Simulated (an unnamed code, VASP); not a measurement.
**One calculation of WS2, two programs**

File INCAR:

```
SYSTEM = WS2
PREC = Accurate ; ENCUT = 400
EDIFF = 1E-6 ; ISMEAR = 0
SIGMA = 0.04 ; LREAL = .False.
LASPH = .True. ; NELM = 120
ALGO = Normal ; ISIF = 2
LWAVE = .False. ; LCHARG = .True.
LDIPOL = .True. ; IDIPOL = 3
DIPOL = 0.5 0.5 0.647 ; GGA = CA
LELF = .True. ; LVHAR = .True.
LVACPOTAV = .True. ; NBANDS = 20
GGA_COMPAT = .False. ; NELMDL = -8
```

KPOINTS

```
Automatic mesh
0
Gamma
  12 12 1
  0 0 0
```

File POSCAR:

```
WS2
1.0
    3.1258082960      0.0000000000      0.0000000000
   -1.5629041480      2.7070293917      0.0000000000
    0.0000000000      0.0000000000     24.7679581040
S W
2 1
Direct
    0.6666666667      0.3333333333      0.5833223310
    0.6666666667      0.3333333333      0.7109007913
    0.0000000000      1.0000000000      0.6480510334
```

Input for the unnamed code:

```yaml
crystal:
  lattice:
    - [3.125808296, 0.0, 0.0]
    - [-1.562904148, 2.7070293917, 0.0]
    - [0.0, 0.0, 24.767958104]
  atoms:
    - { symbol: S, position: [0.6666666667, 0.3333333333, 0.583322331] }
    - { symbol: W, position: [0.0, 1.0, 0.6480510334] }
    - { symbol: S, position: [0.6666666667, 0.3333333333, 0.7109007913] }
basis:
  ecutwfc: 420
kpoints:
  mp_grid: { grid: [12, 12, 1] }
hamiltonian:
  xc: lda
  pseudopotentials: { kind: paw, paw: { folder: soft_1 } }
scf:
  occupations: { method: gaussian, width: 0.04 }
  n_extra_bands: 7
  max_iter: 160
output:
  forces: true
  eigenvalues: true
  write_density: true
  write_potential: true
  elf: true
  volumetric_format: npy
efield:
  axis: 3
  dipole_correction: true
```

Alike in both runs: task single point; functional LDA; k mesh 12 × 12 × 1; occupations gaussian, width 0.04 eV; no spin polarisation.

|  | VASP | unnamed code |
| --- | --- | --- |
| version | VASP 6.6.1 | unnamed code |
| potentials or method | VASP PAW LDA potentials, release 64 (S, W_sv), cutoff 400 eV | scalar-relativistic, plane waves, PAW |
| valence electrons in the cell | 26 | 26 |

VASP gave:

* gap on the k mesh at the Fermi level (eV): 1.94
* least direct gap on the mesh (eV): 2.05
* rms of the force components (eV/Å): 0.351

Problem. Which values does the unnamed code return?

Solution. gap on the k mesh at the Fermi level (eV): 1.94; least direct gap on the mesh (eV): 2.04; rms of the force components (eV/Å): 0.361.

The unnamed code warns that its potentials were made for another functional, while VASP's fit it. LDA's correlation is that of Perdew and Zunger in VASP and of Perdew and Wang (1992) in the unnamed code. The unnamed code's warnings: xc potential rough in thin density.

Spin-orbit coupling is off throughout.

Run times:

|  | unnamed code | VASP |
| --- | --- | --- |
| wall time | 3.3 s | not given |
| run on | 2 threads | 1 core |
| processor | Intel Xeon 6975P-C (Granite Rapids) | Intel Xeon Platinum 8488C (Sapphire Rapids) |
| launch command | `dft run input.yaml --threads 2 --pin off --max-ram 5120MiB --backend cpu --events-out ev --progress --plain --runs-dir out` | `mpirun -np 1 vasp_std > vasp.out` |

Each run was timed once on a shared host, so it is rough. A run may also have computed things that aren't shown. The unnamed code was a development build. These times show the scale of the cost.
